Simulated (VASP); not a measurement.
# CaMnP (P4/nmm) in VASP: single point with PBE

Aim: the single point of CaMnP with PBE.

Everything below comes from runs of VASP 6.6.1. Logs are shortened: lines on timing, memory, paths and dates and some standing lists are left out, and cuts for length are marked.

### 1 The cell of the first run

It takes space group P4/nmm (No. 129, tetragonal). The conventional cell has a = 4.286 Å, b = 4.286 Å, c = 7.321 Å, α = 90.00°, β = 90.00°, γ = 90.00°. P (site symmetry 4mm) has 4 Mn at 2.64 Å and 5 Ca at 3.16 to 3.31 Å within 3.5 Å. Mn (site symmetry -4m2) has 4 P at 2.64 Å and 4 Mn at 3.03 Å and 4 Ca at 3.26 Å within 3.5 Å. Within 4.3 Å of Ca (site symmetry 4mm) lie 6 P at 3.16 to 4.01 Å and 4 Mn at 3.26 Å and 8 Ca at 3.86 to 4.29 Å.

### 2 Single point, PBE

Contents of INCAR:

```
SYSTEM = CaMnP
ALGO = Normal
EDIFF = 1E-6
ENCUT = 500
GGA = PE
GGA_COMPAT = .FALSE.
ISIF = 2
ISMEAR = 0
LASPH = .TRUE.
LCHARG = .FALSE.
LREAL = .FALSE.
LWAVE = .FALSE.
NBANDS = 37
NELM = 120
PREC = Accurate
SIGMA = 0.1611
```

Contents of KPOINTS:

```
k-points
0
G
  8 8 5
  0 0 0
```

Contents of POSCAR:

```
CaMnP
1.0
    4.2855910000      0.0000000000      0.0000000000
    0.0000000000      4.2855910000      0.0000000000
    0.0000000000      0.0000000000      7.3208840000
P Mn Ca
2 2 2
Direct
    0.2500000000      0.2500000000      0.7118000000
    0.7500000000      0.7500000000      0.2882000000
    0.7500000000      0.2500000000      0.5000000000
    0.2500000000      0.7500000000      0.5000000000
    0.2500000000      0.2500000000      0.1636000000
    0.7500000000      0.7500000000      0.8364000000
```

Potentials or basis: VASP PAW PBE potentials, release 64 (P, Mn_pv, Ca_sv).

Command:

```bash
$ cat potpaw_PBE.64/P/POTCAR potpaw_PBE.64/Mn_pv/POTCAR potpaw_PBE.64/Ca_sv/POTCAR > POTCAR
$ mpirun -np 1 vasp_std > vasp.out
```

OUTCAR:

```text
SYSTEM = CaMnP
   EDIFF = 1E-6
   ENCUT = 500
   GGA = PE
   ISIF = 2
   ISMEAR = 0
   LASPH = .TRUE.
   LREAL = .FALSE.
   NELM = 120
   PREC = Accurate

 ion  position               nearest neighbor table
   1  0.250  0.250  0.712-   3 2.64   4 2.64   4 2.64   3 2.64
   2  0.750  0.750  0.288-   3 2.64   4 2.64   3 2.64   4 2.64
   3  0.750  0.250  0.500-   1 2.64   2 2.64   2 2.64   1 2.64   4 3.03   4 3.03   4 3.03   4 3.03

   4  0.250  0.750  0.500-   1 2.64   2 2.64   1 2.64   2 2.64   3 3.03   3 3.03   3 3.03   3 3.03

   5  0.250  0.250  0.164-
   6  0.750  0.750  0.836-

  LATTYP: Found a simple tetragonal cell.
 ALAT       =     4.2855910000
 C/A-ratio  =     1.7082554075

  Lattice vectors:

 A1 = (   4.2855910000,   0.0000000000,   0.0000000000)
 A2 = (   0.0000000000,   4.2855910000,   0.0000000000)
 A3 = (   0.0000000000,   0.0000000000,   7.3208840000)

Analysis of symmetry for initial positions (statically):
=====================================================================
 Subroutine PRICEL returns:
 Original cell was already a primitive cell.

 Routine SETGRP: Setting up the symmetry group for a
 simple tetragonal supercell.

 Subroutine GETGRP returns: Found 16 space group operations
 (whereof  4 operations were pure point group operations)
 out of a pool of 16 trial point group operations.

The static configuration has the point symmetry C_2h.
 The point group associated with its full space group is D_4h.

Analysis of symmetry for dynamics (positions and initial velocities):
=====================================================================
 Subroutine PRICEL returns:
 Original cell was already a primitive cell.

 Routine SETGRP: Setting up the symmetry group for a
 simple tetragonal supercell.

 Subroutine GETGRP returns: Found 16 space group operations
 (whereof  4 operations were pure point group operations)
 out of a pool of 16 trial point group operations.

The dynamic configuration has the point symmetry C_2h.
 The point group associated with its full space group is D_4h.

 Subroutine INISYM returns: Found 16 space group operations
 (whereof  4 operations are pure point group operations),
 and found     1 'primitive' translations

----------------------------------------------------------------------------------------

                                     Primitive cell

  volume of cell :     134.4575

  direct lattice vectors                    reciprocal lattice vectors
     4.285591000  0.000000000  0.000000000     0.233340046  0.000000000  0.000000000
     0.000000000  4.285591000  0.000000000     0.000000000  0.233340046  0.000000000
     0.000000000  0.000000000  7.320884000     0.000000000  0.000000000  0.136595526

  length of vectors
     4.285591000  4.285591000  7.320884000     0.233340046  0.233340046  0.136595526

  position of ions in fractional coordinates (direct lattice)
     0.250000000  0.250000000  0.711800000
     0.750000000  0.750000000  0.288200000
     0.750000000  0.250000000  0.500000000
     0.250000000  0.750000000  0.500000000
     0.250000000  0.250000000  0.163600000
     0.750000000  0.750000000  0.836400000

  ion indices of the primitive-cell ions
   primitive index   ion index
                 1           1
                 2           2
                 3           3
                 4           4
                 5           5
                 6           6

----------------------------------------------------------------------------------------

 KPOINTS: k-points

Automatic generation of k-mesh.
 Grid dimensions read from file:
 generate k-points for:    8    8    5

 Generating k-lattice:

  Cartesian coordinates                     Fractional coordinates (reciprocal lattice)
     0.029167506  0.000000000  0.000000000     0.125000000  0.000000000  0.000000000
     0.000000000  0.029167506  0.000000000     0.000000000  0.125000000  0.000000000
     0.000000000  0.000000000  0.027319105     0.000000000  0.000000000  0.200000000

  Length of vectors
     0.029167506  0.029167506  0.027319105

  Shift w.r.t. Gamma in fractional coordinates (k-lattice)
     0.000000000  0.000000000  0.000000000

 Subroutine IBZKPT returns following result:
 ===========================================

 Found     45 irreducible k-points:

 Following reciprocal coordinates:
            Coordinates               Weight
  0.000000  0.000000  0.000000      1.000000
  0.125000  0.000000  0.000000      4.000000
  0.250000  0.000000  0.000000      4.000000
  0.375000  0.000000  0.000000      4.000000
  0.500000  0.000000  0.000000      2.000000
  0.125000  0.125000  0.000000      4.000000
[... 16 lines left out ...]
  0.375000  0.125000  0.200000     16.000000
  0.500000  0.125000  0.200000      8.000000
 [... further k-points ...]
   k-points           NKPTS =     45   k-points in BZ     NKDIM =     45   number of bands    NBANDS=     37
   number of dos      NEDOS =    301   number of ions     NIONS =      6
   total plane-waves  NPLWV =  55296
   dimension x,y,z NGX =    32 NGY =   32 NGZ =   54
   dimension x,y,z NGXF=    64 NGYF=   64 NGZF=  108
   ions per type =               2   2   2
   NGX,Y,Z   is equivalent  to a cutoff of  12.41, 12.41, 12.26 a.u.
   NGXF,Y,Z  is equivalent  to a cutoff of  24.83, 24.83, 24.53 a.u.
 SYSTEM =  CaMnP
   PREC   = accura    normal or accurate (medium, high low for compatibility)
   ISTART =      0    job   : 0-new  1-cont  2-samecut
   ICHARG =      2    charge: 1-file 2-atom 10-const
   ISPIN  =      1    spin polarized calculation?
   LNONCOLLINEAR =      F non collinear calculations
   LSORBIT =      F    spin-orbit coupling
   LASPH  =      T    aspherical Exc in radial PAW
   ENCUT  =  500.0 eV  36.75 Ry    6.06 a.u.   7.81  7.81 13.35*2*pi/ulx,y,z
   NELM   =    120;   NELMIN=  2; NELMDL= -5     # of ELM steps
   EDIFF  = 0.1E-05   stopping-criterion for ELM
   LREAL  =      F    real-space projection
   EDIFFG = 0.1E-04   stopping-criterion for IOM
   NSW    =      0    number of steps for IOM
   IBRION =     -1    ionic relax: 0-MD 1-quasi-New 2-CG
   NFREE  =      0    steps in history (QN), initial steepest desc. (CG)
   ISIF   =      2    stress and relaxation
   ISYM   =      2    0-nonsym 1-usesym 2-fastsym
   POTIM  = 0.5000    time-step for ionic-motion
   TEBEG  =    0.0;   TEEND  =   0.0 temperature during run
   PSTRESS=    0.0 pullay stress
   NELECT =      56.0000    total number of electrons
   NUPDOWN=      -1.0000    fix difference up-down
   EMIN   =  10.00;   EMAX   =-10.00  energy-range for DOS
   EFERMI =   0.00;   METHOD = LEGACY
   ISMEAR =     0;   SIGMA  =   0.16  broadening in eV -4-tet -1-fermi 0-gaus
   EFERMI_NEDOS =   21; number of points for ismear=-14 and -15
   IALGO  =     38    algorithm
   IMIX   =      4    mixing-type and parameters
     AMIX     =   0.40;   BMIX     =  1.00
     AMIX_MAG =   1.60;   BMIX_MAG =  1.00
  volume/ion in A,a.u.               =      22.41       151.23
  Fermi-wavevector in a.u.,A,eV,Ry     =   1.222576  2.310334 20.336519  1.494692
  Thomas-Fermi vector in A             =   2.357718
   LORBIT       =      0    0 simple, 1 ext, 2 COOP (PROOUT), +10 PAW based schemes
   GGA     = PE    functional components
   LHFCALC =     F    Hartree Fock is set to
   AEXX    =    0.0000 exact exchange contribution
   IVDW    =     0    specifies the selected vdW correction
   LEPSILON=     F    determine dielectric tensor
   LRPA    =     F    only Hartree local field effects (RPA)
 non-spin polarized calculation
 Gauss-broadening in eV      SIGMA  =   0.16
  energy-cutoff  :      500.00
  volume of cell :      134.46
 maximum number of plane-waves:      3431
 NGX is ok and might be reduce to    32

 number of electron      56.0000057 magnetization

 Free energy of the ion-electron system (eV)
  ---------------------------------------------------
  ext. energy  EPLUGINS =         0.00000000
  ---------------------------------------------------
  free energy    TOTEN  =       -33.76080752 eV

  energy without entropy =      -33.57905917  energy(sigma->0) =      -33.66993335

 E-fermi :   4.7768     XC(G=0):  -9.6948

 val. band max:        4.7730514012   @ k =   0.3750   0.1250   0.2000
 cond. band min:       4.7775152973   @ k =   0.3750   0.3750   0.0000
 fundamental gap:      0.0044638961
 Fermi energy:         4.7768247980

 k-point     1 :       0.0000    0.0000    0.0000
  band No.  band energies     occupation
      1     -42.9112      2.00000
      2     -42.9112      2.00000
      3     -42.8666      2.00000
      4     -42.8666      2.00000
      5     -42.8177      2.00000
      6     -42.8082      2.00000
[... 29 lines left out ...]
     36       7.0573      0.00000
     37       7.0573      0.00000

 k-point     2 :       0.1250    0.0000    0.0000
  band No.  band energies     occupation
      1     -42.9096      2.00000
      2     -42.9095      2.00000
      3     -42.8684      2.00000
      4     -42.8683      2.00000
      5     -42.8174      2.00000
      6     -42.8085      2.00000
[... 29 lines left out ...]
     36       6.9702      0.00000
     37       6.9858      0.00000

 k-point     3 :       0.2500    0.0000    0.0000
  band No.  band energies     occupation
      1     -42.9050      2.00000
      2     -42.9047      2.00000
      3     -42.8734      2.00000
      4     -42.8731      2.00000
      5     -42.8163      2.00000
      6     -42.8095      2.00000
[... 29 lines left out ...]
     36       7.0345      0.00000
     37       7.6117      0.00000

 k-point     4 :       0.3750    0.0000    0.0000
  band No.  band energies     occupation
      1     -42.8980      2.00000
      2     -42.8975      2.00000
      3     -42.8809      2.00000
      4     -42.8804      2.00000
      5     -42.8147      2.00000
      6     -42.8111      2.00000
[... 29 lines left out ...]
     36       7.3737      0.00000
     37       7.6921      0.00000
[... 683 lines left out ...]
      1     -42.9109      2.00000
      2     -42.8964      2.00000
      3     -42.8818      2.00000
      4     -42.8672      2.00000
      5     -42.8160      2.00000
      6     -42.8098      2.00000
[... 29 lines left out ...]
     36       7.3012      0.00000
     37       7.8439      0.00000

 k-point    23 :       0.3750    0.1250    0.2000
  band No.  band energies     occupation
      1     -42.9066      2.00000
      2     -42.8909      2.00000
      3     -42.8876      2.00000
      4     -42.8718      2.00000
      5     -42.8146      2.00000
      6     -42.8112      2.00000
[... 29 lines left out ...]
     36       7.6085      0.00000
     37       7.7496      0.00000

 k-point    24 :       0.5000    0.1250    0.2000
  band No.  band energies     occupation
      1     -42.8996      2.00000
      2     -42.8996      2.00000
      3     -42.8789      2.00000
      4     -42.8789      2.00000
      5     -42.8129      2.00000
      6     -42.8129      2.00000
[... 29 lines left out ...]
     36       7.4600      0.00000
     37       8.0641      0.00000

 [... further k-points ...]

------------------------ aborting loop because EDIFF is reached ----------------------------------------

  FORCE on cell =-STRESS in cart. coord.  units (eV):
  Direction    XX          YY          ZZ          XY          YZ          ZX
  --------------------------------------------------------------------------------------
  -------------------------------------------------------------------------------------
  Total      -15.0487831    -15.0487831    -13.0807946      0.0000000     -0.0000000      0.0000000
  in kB     -179.3192841   -179.3192841   -155.8689972      0.0000000     -0.0000000      0.0000000
  external PRESSURE =    -171.5025218 kB  Pullay stress =       0.0000000 kB

 VOLUME and BASIS-vectors are now :
 -----------------------------------------------------------------------------
  energy-cutoff  :      500.00
  volume of cell :      134.46
      direct lattice vectors                 reciprocal lattice vectors
     4.285591000  0.000000000  0.000000000     0.233340046  0.000000000  0.000000000
     0.000000000  4.285591000  0.000000000     0.000000000  0.233340046  0.000000000
     0.000000000  0.000000000  7.320884000     0.000000000  0.000000000  0.136595526

 POSITION                                       TOTAL-FORCE (eV/Angst)
 -----------------------------------------------------------------------------------
      1.07140      1.07140      5.21101         0.000000      0.000000     -1.976554
      3.21419      3.21419      2.10988        -0.000000     -0.000000      1.976554
      3.21419      1.07140      3.66044         0.000000      0.000000     -0.000000
      1.07140      3.21419      3.66044        -0.000000     -0.000000     -0.000000
      1.07140      1.07140      1.19770         0.000000     -0.000000      0.764954
      3.21419      3.21419      6.12319         0.000000      0.000000     -0.764954
 -----------------------------------------------------------------------------------
    total drift:                                0.000000      0.000000     -0.000000

  FREE ENERGIE OF THE ION-ELECTRON SYSTEM (eV)
  ---------------------------------------------------
  free  energy   TOTEN  =       -33.7608075236 eV

  energy  without entropy=      -33.5790591666  energy(sigma->0) =      -33.66993335
```

It took 5.9 min on 1 thread of Intel Xeon 8259CL, shared host; peak memory 0.34 GiB.

Results:

| Quantity | Value |
| --- | --- |
| Free energy | -33.7608 eV |
| Pressure | -17.2 GPa |
| Largest force | 1.977 eV/Å |
| Band gap on the k mesh | zero (bands 28 and 29 overlap by 0.27 eV) |

Forces on the atoms (eV/Å):
```
P    0.000  0.000 -1.977
P    0.000  0.000  1.977
Mn   0.000  0.000  0.000
Mn   0.000  0.000  0.000
Ca   0.000  0.000  0.765
Ca   0.000  0.000 -0.765
```

Levels at points of the mesh, in eV from the Fermi level:
```csv
k point,band 26,band 27,band 28,band 29,band 30,band 31
"(0.00, 0.00, 0.00)",-0.30,0.13,0.18,0.18,0.35,0.84
"(0.50, 0.00, 0.00)",-0.70,-0.36,-0.36,-0.06,-0.06,0.68
"(0.50, 0.50, 0.00)",-1.06,-0.21,-0.21,0.06,0.06,0.31
```

Caveat: the cell stands under tension; the run has no spin polarisation; forces of over 1 eV/Å act on the atoms, so gaps and moduli don't describe the material at rest. Spin polarisation is off, so any magnetic state and its effect on volume and gap are missing.
